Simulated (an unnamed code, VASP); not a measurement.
TaN in VASP and in the unnamed code

```
CELL_PARAMETERS angstrom
2.67915 0.00000 0.00000
-1.33958 2.72967 0.00000
0.00000 0.00000 7.01803
ATOMIC_POSITIONS crystal
Ta 0.33333 0.66667 0.03049
Ta 0.66667 0.33333 0.53049
N 0.33333 0.66667 0.35451
N 0.66667 0.33333 0.85451
```

Change from the starting cell: strain +e along x and -e along y -0.0750, strain +e along z and -e/2 along x and y +0.1500.

Alike in both runs: task single point; functional PBE; k mesh 15 × 15 × 8; occupations gaussian, width 0.15 eV; no spin polarisation.

|  | VASP | unnamed code |
| --- | --- | --- |
| version | VASP 6.6.1 | unnamed code |
| potentials or method | VASP PAW PBE potentials, release 64 (Ta_pv, N) | scalar-relativistic, plane waves, PAW |
| plane-wave cutoff (eV) | 520 | 520 |
| valence electrons in the cell | 32 | 36 |

```csv
,VASP,unnamed code,unnamed code less VASP
gap on the k mesh at the Fermi level (eV),none,none,-
pressure (GPa),8.0,7.3,-0.72
"traceless stress, the component that is largest in VASP (GPa)",50.64,50.50,-0.149
rms of the force components (eV/Å),1.173,1.135,-0.0380
```

Atom by atom the forces differ by 0.039 eV/Å (rms over components). A gap of «none» marks a metal or a gap that the smearing closes. VASP's potentials hold 32 valence electrons a cell and the unnamed code's 36, so a difference there can come from the potentials and not from the codes.

Spin-orbit coupling is off throughout.

Time and hardware:

|  | VASP | unnamed code |
| --- | --- | --- |
| wall time | not given | 46 s |
| run on | 1 core | 2 threads |
| processor | AMD EPYC 9R45 (Zen 5) | Arm Neoverse N1 |
| launch command | `mpirun -np 1 vasp_std > vasp.out` | `dft run input.yaml --threads 2 --pin off --max-ram 4096MiB --backend cpu --events-out ev --progress --plain --runs-dir out` |

Each time is that of a single run on a shared host, so it is rough. A time includes anything else that the run computed. The unnamed code was a development build. These times show the scale of the cost.
